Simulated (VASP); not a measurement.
Input of a VASP 6.6.1 run:

File INCAR:

```
SYSTEM = Zn
ALGO = Normal
EDIFF = 1E-8
ENCUT = 520
GGA = PE
ISIF = 2
ISMEAR = -1
LASPH = .TRUE.
LCHARG = .FALSE.
LEFG = .TRUE.
LREAL = .FALSE.
LWAVE = .FALSE.
NBANDS = 12
NELM = 80
PREC = Accurate
SIGMA = 0.05
```

File KPOINTS:

```
k-points
0
G
  17 17 17
  0 0 0
```

The input POSCAR:

```
Zn
1.0
   -1.5505705374      1.5505705374      1.5505705374
    1.5505705374     -1.5505705374      1.5505705374
    1.5505705374      1.5505705374     -1.5505705374
Zn
1
Direct
    0.0000000000      0.0000000000      0.0000000000
```

Potentials or basis: VASP PAW PBE potentials, release 64 (Zn).

The run is started by

```sh
$ cat potpaw_PBE.64/Zn/POTCAR > POTCAR
$ mpirun -np 1 vasp_std > vasp.out
```

Estimate the band gap on the k mesh.

zero (band 6 reaches 7.02 eV, above the bottom of band 7 at 2.47 eV).

What does it give for the pressure?

2.4 GPa.

Caveat: without QUAD_EFG the Cq values of the log hold for a quadrupole moment of 1 mb, not for the nuclei.

Time and hardware: the VASP run behind this took 23 s of wall time on one MPI rank of Intel Xeon Platinum 8259CL (Skylake/Cascade Lake). The host was shared with other jobs, which can slow a run.
